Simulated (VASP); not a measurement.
# Al36O (a cell with a defect): single point with PBEsol

The system is Al36O (a cell with a defect).

```
CELL_PARAMETERS angstrom
0.00000 6.05839 6.05839
6.05839 0.00000 6.05839
8.07786 8.07786 0.00000
ATOMIC_POSITIONS crystal
Al 0.00081 0.99921 0.99964
Al 0.00132 0.99976 0.24920
Al 0.00070 0.99914 0.50014
Al 0.00085 0.99926 0.74979
Al 0.99895 0.33044 0.00292
Al 0.00270 0.33280 0.24782
Al 0.00101 0.33196 0.49981
Al 0.00050 0.33040 0.75078
Al 0.99981 0.66720 0.00024
Al 0.00180 0.66655 0.24815
Al 0.99904 0.66759 0.49809
Al 0.99866 0.66826 0.75151
Al 0.33199 0.99739 0.00291
Al 0.33432 0.00119 0.24781
Al 0.33350 0.99948 0.49982
Al 0.33197 0.99893 0.75078
Al 0.33518 0.33363 0.99961
Al 0.33479 0.33326 0.24693
Al 0.32823 0.32679 0.49559
Al 0.32682 0.32518 0.76527
Al 0.33282 0.66725 0.99866
Al 0.33190 0.66677 0.24996
Al 0.32961 0.68320 0.49511
Al 0.33260 0.66792 0.74974
Al 0.66877 0.99821 0.00025
Al 0.66811 0.00024 0.24817
Al 0.66909 0.99752 0.49811
Al 0.66981 0.99708 0.75153
Al 0.66881 0.33124 0.99867
Al 0.66832 0.33034 0.24999
Al 0.68482 0.32800 0.49518
Al 0.66949 0.33102 0.74974
Al 0.66782 0.66624 0.00050
Al 0.66894 0.66737 0.24927
Al 0.66926 0.66773 0.49758
Al 0.66766 0.66614 0.74854
O 0.41686 0.41515 0.56373
```

```
Program                : VASP 6.6.1
Task                   : single point
Functional             : PBEsol
Potentials or basis    : VASP PAW PBE potentials, release 64 (Al, O)
Cutoff                 : 520 eV
k mesh                 : 2 × 2 × 2
Occupations            : methfessel-paxton, width 0.1 eV
Spin                   : no spin polarisation
Dipole correction      : no
Further INCAR settings : LREAL = Auto; ALGO = Normal; EDIFF = 1e-07; NBANDS = 81
```

```yaml
Pressure: -0.2 GPa
Largest_force: 0.087 eV/Å
Band_gap_on_the_k_mesh: zero (bands 57 and 58 overlap by 0.76 eV)
```

Forces in eV/Å, atoms in the order of the input:
```
Al   0.001  0.001  0.000
Al  -0.003 -0.003  0.003
Al  -0.001  0.000 -0.003
Al  -0.002  0.000  0.002
Al  -0.003  0.001  0.001
Al   0.000  0.000 -0.002
Al  -0.003  0.002 -0.001
Al  -0.002  0.005  0.008
Al   0.003 -0.002  0.000
Al   0.004 -0.001 -0.003
Al  -0.001  0.005  0.003
Al  -0.009  0.004  0.002
Al   0.002 -0.002 -0.001
Al   0.000  0.002 -0.001
Al   0.001 -0.002 -0.003
Al   0.004 -0.001  0.008
Al  -0.004 -0.001  0.001
Al   0.001  0.004 -0.004
Al   0.047  0.048  0.041
Al  -0.049 -0.053  0.048
Al   0.001 -0.002 -0.001
Al   0.002  0.005 -0.002
Al  -0.044  0.045 -0.047
Al  -0.008 -0.002 -0.003
Al  -0.001  0.002  0.001
Al  -0.002  0.001 -0.003
Al   0.007  0.000  0.005
Al   0.002 -0.007  0.003
Al  -0.001  0.002 -0.001
Al   0.007  0.002 -0.003
Al   0.043 -0.045 -0.048
Al   0.000 -0.008 -0.002
Al   0.001 -0.001  0.006
Al   0.001  0.002 -0.002
Al  -0.003 -0.003 -0.003
Al  -0.002  0.001  0.003
O    0.011 -0.001 -0.004
```

Stress tensor (GPa, compression positive):
```
-0.25  1.35  0.01
 1.35 -0.25  0.01
 0.01  0.01 -0.01
```

Levels at points of the mesh, in eV from the Fermi level:
```tsv
k point	band 54	band 55	band 56	band 57	band 58	band 59
(0.00, 0.00, 0.00)	-0.90	-0.65	-0.60	-0.09	0.24	0.28
(0.50, 0.00, 0.00)	-0.69	-0.63	-0.41	-0.05	-0.04	0.50
(0.00, 0.50, 0.00)	-0.69	-0.63	-0.41	-0.05	-0.04	0.50
(0.50, 0.50, 0.00)	-0.73	-0.49	-0.27	0.14	0.21	0.39
(0.00, 0.00, 0.50)	-0.92	-0.80	-0.73	-0.70	-0.49	-0.47
(0.50, 0.00, 0.50)	-0.75	-0.32	-0.14	0.28	0.43	0.47
(0.00, 0.50, 0.50)	-0.75	-0.32	-0.14	0.28	0.43	0.47
(0.50, 0.50, 0.50)	-0.40	-0.37	0.01	0.27	0.36	0.61
```

Wall time 15 min on 1 thread of Oxide Virtual Turin-like Processor, on a shared host, peak memory 0.78 GiB.

Caveat: the k points lie up to 0.45 Å⁻¹ apart, too coarse for converged energies and pressures of a metal; the PAW data sets were made with another functional, which shifts forces and pressure a little.
